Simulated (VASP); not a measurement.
# Ge2Pt3 (Pm-3m) in VASP: single point with PBE

Aim: the single point of Ge2Pt3 with PBE.

Everything below comes from runs of VASP 6.6.1. Logs are shortened: lines on timing, memory, paths and dates and some standing lists are left out, and cuts for length are marked.

### Step 1. The cell of the first run

It takes space group Pm-3m (No. 221, cubic). The conventional cell has a = 4.682 Å, b = 4.682 Å, c = 4.682 Å, α = 90.00°, β = 90.00°, γ = 90.00°. Ge (site symmetry m-3m) has 6 Pt at 2.34 Å within 3.1 Å. Ge (site symmetry m-3m) has 12 Pt at 3.31 Å and 8 Ge at 4.05 Å within 4.4 Å. Pt (site symmetry 4/mmm) has 2 Ge at 2.34 Å within 3.1 Å.

The cell was generated, and may not be a known phase.

### Step 2. Single point, PBE

File INCAR:

```
SYSTEM = Ge2Pt3
ALGO = Normal ; EDIFF = 1E-6
ENCUT = 500 ; GGA = PE
GGA_COMPAT = .FALSE. ; ISIF = 2
ISMEAR = 0 ; LASPH = .TRUE.
LCHARG = .TRUE. ; LELF = .TRUE.
LREAL = .FALSE. ; LVHAR = .TRUE.
LWAVE = .FALSE. ; NBANDS = 37
NELM = 120 ; PREC = Accurate
SIGMA = 0.2
```

File KPOINTS:

```
k-points
0
G
  4 4 4
  0 0 0
```

File POSCAR:

```
Ge2Pt3
1.0
    4.6818400826      0.0000000000      0.0000000000
    0.0000000000      4.6818400826      0.0000000000
    0.0000000000      0.0000000000      4.6818400826
Ge Pt
2 3
Direct
    0.0000000000      0.0000000000      0.0000000000
    0.5000000000      0.5000000000      0.5000000000
    0.5000000000      0.0000000000      0.0000000000
    0.0000000000      0.5000000000      0.0000000000
    0.0000000000      0.0000000000      0.5000000000
```

Potentials or basis: VASP PAW PBE potentials, release 64 (Ge_d, Pt).

The run is started by

```console
$ cat potpaw_PBE.64/Ge_d/POTCAR potpaw_PBE.64/Pt/POTCAR > POTCAR
$ mpirun -np 1 vasp_std > vasp.out
```

OUTCAR:

```text
SYSTEM = Ge2Pt3
   EDIFF = 1E-6
   ENCUT = 500
   GGA = PE
   ISIF = 2
   ISMEAR = 0
   LASPH = .TRUE.
   LREAL = .FALSE.
   NELM = 120
   PREC = Accurate

 ion  position               nearest neighbor table
   1  0.000  0.000  0.000-   3 2.34   4 2.34   5 2.34   5 2.34   4 2.34   3 2.34
   2  0.500  0.500  0.500-
   3  0.500  0.000  0.000-   1 2.34   1 2.34   5 3.31   5 3.31   4 3.31   4 3.31   4 3.31   5 3.31
                             5 3.31   4 3.31
   4  0.000  0.500  0.000-   1 2.34   1 2.34   5 3.31   5 3.31   3 3.31   3 3.31   5 3.31   5 3.31
                             3 3.31   3 3.31
   5  0.000  0.000  0.500-   1 2.34   1 2.34   4 3.31   3 3.31   3 3.31   4 3.31   4 3.31   4 3.31
                             3 3.31   3 3.31

  LATTYP: Found a simple cubic cell.
 ALAT       =     4.6818400826

  Lattice vectors:

 A1 = (   4.6818400826,   0.0000000000,   0.0000000000)
 A2 = (   0.0000000000,   4.6818400826,   0.0000000000)
 A3 = (   0.0000000000,   0.0000000000,   4.6818400826)

Analysis of symmetry for initial positions (statically):
=====================================================================
 Subroutine PRICEL returns:
 Original cell was already a primitive cell.

 Routine SETGRP: Setting up the symmetry group for a
 simple cubic supercell.

 Subroutine GETGRP returns: Found 48 space group operations
 (whereof 48 operations were pure point group operations)
 out of a pool of 48 trial point group operations.

The static configuration has the point symmetry O_h .

Analysis of symmetry for dynamics (positions and initial velocities):
=====================================================================
 Subroutine PRICEL returns:
 Original cell was already a primitive cell.

 Routine SETGRP: Setting up the symmetry group for a
 simple cubic supercell.

 Subroutine GETGRP returns: Found 48 space group operations
 (whereof 48 operations were pure point group operations)
 out of a pool of 48 trial point group operations.

The dynamic configuration has the point symmetry O_h .

 Subroutine INISYM returns: Found 48 space group operations
 (whereof 48 operations are pure point group operations),
 and found     1 'primitive' translations

----------------------------------------------------------------------------------------

                                     Primitive cell

  volume of cell :     102.6242

  direct lattice vectors                    reciprocal lattice vectors
     4.681840083  0.000000000  0.000000000     0.213591234  0.000000000  0.000000000
     0.000000000  4.681840083  0.000000000     0.000000000  0.213591234  0.000000000
     0.000000000  0.000000000  4.681840083     0.000000000  0.000000000  0.213591234

  length of vectors
     4.681840083  4.681840083  4.681840083     0.213591234  0.213591234  0.213591234

  position of ions in fractional coordinates (direct lattice)
     0.000000000  0.000000000  0.000000000
     0.500000000  0.500000000  0.500000000
     0.500000000  0.000000000  0.000000000
     0.000000000  0.500000000  0.000000000
     0.000000000  0.000000000  0.500000000

  ion indices of the primitive-cell ions
   primitive index   ion index
                 1           1
                 2           2
                 3           3
                 4           4
                 5           5

----------------------------------------------------------------------------------------

 KPOINTS: k-points

Automatic generation of k-mesh.
 Grid dimensions read from file:
 generate k-points for:    4    4    4

 Generating k-lattice:

  Cartesian coordinates                     Fractional coordinates (reciprocal lattice)
     0.053397808  0.000000000  0.000000000     0.250000000  0.000000000  0.000000000
     0.000000000  0.053397808  0.000000000     0.000000000  0.250000000  0.000000000
     0.000000000  0.000000000  0.053397808     0.000000000  0.000000000  0.250000000

  Length of vectors
     0.053397808  0.053397808  0.053397808

  Shift w.r.t. Gamma in fractional coordinates (k-lattice)
     0.000000000  0.000000000  0.000000000

 Subroutine IBZKPT returns following result:
 ===========================================

 Found     10 irreducible k-points:

 Following reciprocal coordinates:
            Coordinates               Weight
  0.000000  0.000000  0.000000      1.000000
  0.250000  0.000000  0.000000      6.000000
  0.500000  0.000000  0.000000      3.000000
  0.250000  0.250000  0.000000     12.000000
  0.500000  0.250000  0.000000     12.000000
  0.500000  0.500000  0.000000      3.000000
  0.250000  0.250000  0.250000      8.000000
  0.500000  0.250000  0.250000     12.000000
  0.500000  0.500000  0.250000      6.000000
  0.500000  0.500000  0.500000      1.000000
   k-points           NKPTS =     10   k-points in BZ     NKDIM =     10   number of bands    NBANDS=     37
   number of dos      NEDOS =    301   number of ions     NIONS =      5
   total plane-waves  NPLWV =  46656
   dimension x,y,z NGX =    36 NGY =   36 NGZ =   36
   dimension x,y,z NGXF=    72 NGYF=   72 NGZF=   72
   ions per type =               2   3
   NGX,Y,Z   is equivalent  to a cutoff of  12.78, 12.78, 12.78 a.u.
   NGXF,Y,Z  is equivalent  to a cutoff of  25.57, 25.57, 25.57 a.u.
 SYSTEM =  Ge2Pt3
   PREC   = accura    normal or accurate (medium, high low for compatibility)
   ISTART =      0    job   : 0-new  1-cont  2-samecut
   ICHARG =      2    charge: 1-file 2-atom 10-const
   ISPIN  =      1    spin polarized calculation?
   LNONCOLLINEAR =      F non collinear calculations
   LSORBIT =      F    spin-orbit coupling
   LASPH  =      T    aspherical Exc in radial PAW
   ENCUT  =  500.0 eV  36.75 Ry    6.06 a.u.   8.54  8.54  8.54*2*pi/ulx,y,z
   NELM   =    120;   NELMIN=  2; NELMDL= -5     # of ELM steps
   EDIFF  = 0.1E-05   stopping-criterion for ELM
   LREAL  =      F    real-space projection
   EDIFFG = 0.1E-04   stopping-criterion for IOM
   NSW    =      0    number of steps for IOM
   IBRION =     -1    ionic relax: 0-MD 1-quasi-New 2-CG
   NFREE  =      0    steps in history (QN), initial steepest desc. (CG)
   ISIF   =      2    stress and relaxation
   ISYM   =      2    0-nonsym 1-usesym 2-fastsym
   POTIM  = 0.5000    time-step for ionic-motion
   TEBEG  =    0.0;   TEEND  =   0.0 temperature during run
   PSTRESS=    0.0 pullay stress
   NELECT =      58.0000    total number of electrons
   NUPDOWN=      -1.0000    fix difference up-down
   EMIN   =  10.00;   EMAX   =-10.00  energy-range for DOS
   EFERMI =   0.00;   METHOD = LEGACY
   ISMEAR =     0;   SIGMA  =   0.20  broadening in eV -4-tet -1-fermi 0-gaus
   EFERMI_NEDOS =   21; number of points for ismear=-14 and -15
   IALGO  =     38    algorithm
   IMIX   =      4    mixing-type and parameters
     AMIX     =   0.40;   BMIX     =  1.00
     AMIX_MAG =   1.60;   BMIX_MAG =  1.00
  volume/ion in A,a.u.               =      20.52       138.51
  Fermi-wavevector in a.u.,A,eV,Ry     =   1.353529  2.557799 24.926430  1.832041
  Thomas-Fermi vector in A             =   2.480777
   LORBIT       =      0    0 simple, 1 ext, 2 COOP (PROOUT), +10 PAW based schemes
   GGA     = PE    functional components
   LHFCALC =     F    Hartree Fock is set to
   AEXX    =    0.0000 exact exchange contribution
   IVDW    =     0    specifies the selected vdW correction
   LEPSILON=     F    determine dielectric tensor
   LRPA    =     F    only Hartree local field effects (RPA)
 non-spin polarized calculation
 Gauss-broadening in eV      SIGMA  =   0.20
  energy-cutoff  :      500.00
  volume of cell :      102.62
 maximum number of plane-waves:      2624
 NGX is ok and might be reduce to    36
   NGX = 17   NGY = 17   NGZ = 17

 number of electron      58.0000051 magnetization

 Free energy of the ion-electron system (eV)
  ---------------------------------------------------
  ext. energy  EPLUGINS =         0.00000000
  ---------------------------------------------------
  free energy    TOTEN  =       -25.14021511 eV

  energy without entropy =      -25.09325625  energy(sigma->0) =      -25.11673568

 E-fermi :   6.0177     XC(G=0): -11.1562

 val. band max:        5.8988433551   @ k =   0.2500   0.2500   0.2500
 cond. band min:       6.1025830601   @ k =   0.2500   0.0000   0.0000
 fundamental gap:      0.2037397051
 Fermi energy:         6.0177091380

 k-point     1 :       0.0000    0.0000    0.0000
  band No.  band energies     occupation
      1     -18.7731      2.00000
      2     -18.7731      2.00000
      3     -18.7731      2.00000
      4     -18.7729      2.00000
      5     -18.7729      2.00000
      6     -18.4924      2.00000
[... 29 lines left out ...]
     36      12.8351      0.00000
     37      14.3590      0.00000

 k-point     2 :       0.2500    0.0000    0.0000
  band No.  band energies     occupation
      1     -18.7731      2.00000
      2     -18.7731      2.00000
      3     -18.7730      2.00000
      4     -18.7729      2.00000
      5     -18.7725      2.00000
      6     -18.4924      2.00000
[... 29 lines left out ...]
     36      12.7135      0.00000
     37      13.5843      0.00000

 k-point     3 :       0.5000    0.0000    0.0000
  band No.  band energies     occupation
      1     -18.7731      2.00000
      2     -18.7731      2.00000
      3     -18.7730      2.00000
      4     -18.7728      2.00000
      5     -18.7722      2.00000
      6     -18.4924      2.00000
[... 29 lines left out ...]
     36      12.5366      0.00000
     37      13.2261      0.00000

 k-point     4 :       0.2500    0.2500    0.0000
  band No.  band energies     occupation
      1     -18.7732      2.00000
      2     -18.7731      2.00000
      3     -18.7731      2.00000
      4     -18.7727      2.00000
      5     -18.7724      2.00000
      6     -18.4828      2.00000
[... 29 lines left out ...]
     36      11.8734      0.00000
     37      12.9837      0.00000

 k-point     5 :       0.5000    0.2500    0.0000
  band No.  band energies     occupation
      1     -18.7732      2.00000
      2     -18.7731      2.00000
      3     -18.7731      2.00000
      4     -18.7726      2.00000
      5     -18.7720      2.00000
      6     -18.4802      2.00000
[... 29 lines left out ...]
     36      12.4204      0.00000
     37      12.7080      0.00000

 k-point     6 :       0.5000    0.5000    0.0000
  band No.  band energies     occupation
      1     -18.7734      2.00000
      2     -18.7731      2.00000
      3     -18.7731      2.00000
      4     -18.7725      2.00000
      5     -18.7718      2.00000
      6     -18.4733      2.00000
[... 29 lines left out ...]
     36      12.0273      0.00000
     37      12.0273      0.00000

 k-point     7 :       0.2500    0.2500    0.2500
  band No.  band energies     occupation
      1     -18.7732      2.00000
      2     -18.7732      2.00000
      3     -18.7731      2.00000
      4     -18.7723      2.00000
      5     -18.7723      2.00000
      6     -18.4632      2.00000
[... 29 lines left out ...]
     36      11.6540      0.00000
     37      12.4956      0.00000

 k-point     8 :       0.5000    0.2500    0.2500
  band No.  band energies     occupation
      1     -18.7732      2.00000
      2     -18.7732      2.00000
      3     -18.7731      2.00000
      4     -18.7723      2.00000
      5     -18.7720      2.00000
      6     -18.4631      2.00000
[... 29 lines left out ...]
     36      12.0880      0.00000
     37      12.7437      0.00000

 k-point     9 :       0.5000    0.5000    0.2500
  band No.  band energies     occupation
      1     -18.7734      2.00000
      2     -18.7732      2.00000
      3     -18.7732      2.00000
      4     -18.7722      2.00000
      5     -18.7718      2.00000
      6     -18.4533      2.00000
[... 29 lines left out ...]
     36      13.0499      0.00000
     37      13.0499      0.00000

 k-point    10 :       0.5000    0.5000    0.5000
  band No.  band energies     occupation
      1     -18.7734      2.00000
      2     -18.7734      2.00000
      3     -18.7734      2.00000
      4     -18.7718      2.00000
      5     -18.7718      2.00000
      6     -18.4333      2.00000
[... 29 lines left out ...]
     36      13.4138      0.00000
     37      15.7509      0.00000

------------------------ aborting loop because EDIFF is reached ----------------------------------------

  FORCE on cell =-STRESS in cart. coord.  units (eV):
  Direction    XX          YY          ZZ          XY          YZ          ZX
  --------------------------------------------------------------------------------------
  -------------------------------------------------------------------------------------
  Total       -0.0135185     -0.0135185     -0.0135185     -0.0000000      0.0000000     -0.0000000
  in kB       -0.2110516     -0.2110516     -0.2110516     -0.0000000      0.0000000     -0.0000000
  external PRESSURE =      -0.2110516 kB  Pullay stress =       0.0000000 kB

 VOLUME and BASIS-vectors are now :
 -----------------------------------------------------------------------------
  energy-cutoff  :      500.00
  volume of cell :      102.62
      direct lattice vectors                 reciprocal lattice vectors
     4.681840083  0.000000000  0.000000000     0.213591234  0.000000000  0.000000000
     0.000000000  4.681840083  0.000000000     0.000000000  0.213591234  0.000000000
     0.000000000  0.000000000  4.681840083     0.000000000  0.000000000  0.213591234

 POSITION                                       TOTAL-FORCE (eV/Angst)
 -----------------------------------------------------------------------------------
      0.00000      0.00000      0.00000         0.000000      0.000000      0.000000
      2.34092      2.34092      2.34092         0.000000      0.000000      0.000000
      2.34092      0.00000      0.00000         0.000000      0.000000      0.000000
      0.00000      2.34092      0.00000         0.000000      0.000000      0.000000
      0.00000      0.00000      2.34092         0.000000      0.000000      0.000000
 -----------------------------------------------------------------------------------
    total drift:                                0.000000      0.000000      0.000000

  FREE ENERGIE OF THE ION-ELECTRON SYSTEM (eV)
  ---------------------------------------------------
  free  energy   TOTEN  =       -25.1402151095 eV

  energy  without entropy=      -25.0932562528  energy(sigma->0) =      -25.11673568
```

Run time: 32 s. Hardware: 1 thread of Intel Xeon 8481C, shared host; peak memory 0.21 GiB.

Results:

```
Free energy            : -25.1402 eV
Pressure               : 0.0 GPa
Band gap on the k mesh : zero (bands 29 and 30 overlap by 1.85 eV)
```

Caveat: spin-orbit coupling is left out, which moves the levels of the heavy elements.

The gap in the log of VASP goes by the Fermi energy; the results here count the filled bands.